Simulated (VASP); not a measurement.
**MgS: single point with PBEsol**

Crystal: MgS.

```
Mg S
1.0
     3.99900    0.00000    0.00000
     0.00000    5.65544    0.00000
     0.00000    0.00000    3.99331
Mg S
2 2
Cartesian
  0.0000 0.0000 0.0000
  1.9995 2.8277 1.9967
  0.0000 1.4139 1.9967
  1.9995 4.2416 0.0000
```

| Property | Result |
| --- | --- |
| Program | VASP 6.6.1 |
| Task | single point |
| Functional | PBEsol |
| Potentials or basis | VASP PAW PBE potentials, release 64 (Mg, S) |
| Cutoff | 600 eV |
| k mesh | 4 × 4 × 4 |
| Occupations | gaussian, width 0.1 eV |
| Spin | no spin polarisation |
| Dipole correction | no |
| Further INCAR settings | ALGO = Normal; EDIFF = 1e-06; NBANDS = 16 |

- Pressure: -0.1 GPa
- Largest force: 0.009 eV/Å
- Band gap on the k mesh: 3.31 eV

Forces on the atoms (eV/Å):
```
Mg   0.000 -0.009  0.000
Mg   0.000 -0.009  0.000
S    0.000  0.009  0.000
S    0.000  0.009  0.000
```

Stress tensor (GPa, compression positive):
```
-0.09  0.00  0.00
 0.00 -0.17  0.00
 0.00  0.00  0.06
```

Levels at points of the mesh, in eV from the valence-band top:
| k point | band 4 | band 5 | band 6 | band 7 | band 8 | band 9 | band 10 | band 11 | band 12 | band 13 |
| --- | --- | --- | --- | --- | --- | --- | --- | --- | --- | --- |
| (0.00, 0.00, 0.00) | -1.06 | -1.05 | 0.00 | 0.00 | 0.00 | 3.31 | 3.70 | 5.55 | 7.87 | 7.88 |
| (0.50, 0.00, 0.00) | -2.48 | -1.44 | -1.44 | -0.35 | -0.35 | 6.28 | 6.28 | 6.70 | 6.70 | 7.89 |
| (0.00, 0.50, 0.00) | -1.79 | -0.59 | -0.59 | -0.58 | -0.58 | 5.02 | 5.02 | 6.44 | 6.44 | 8.30 |
| (0.50, 0.50, 0.00) | -3.21 | -0.34 | -0.34 | -0.33 | -0.33 | 5.01 | 5.01 | 7.54 | 7.54 | 7.55 |
| (0.00, 0.00, 0.50) | -2.48 | -1.43 | -1.43 | -0.36 | -0.36 | 6.27 | 6.27 | 6.70 | 6.70 | 7.89 |
| (0.50, 0.00, 0.50) | -2.87 | -1.06 | -1.06 | -1.06 | -1.06 | 3.70 | 3.70 | 5.54 | 5.54 | 11.07 |
| (0.00, 0.50, 0.50) | -3.20 | -0.34 | -0.34 | -0.34 | -0.34 | 5.00 | 5.00 | 7.54 | 7.54 | 7.54 |
| (0.50, 0.50, 0.50) | -2.33 | -1.89 | -1.89 | -1.37 | -1.37 | 5.38 | 5.38 | 7.90 | 7.90 | 8.07 |

It took 64 s on 1 thread of Intel Xeon 8481C, on a shared host, peak memory 0.23 GiB.

Caveat: the PAW data sets were made with another functional, which shifts forces and pressure a little. A k mesh can miss the band edges.
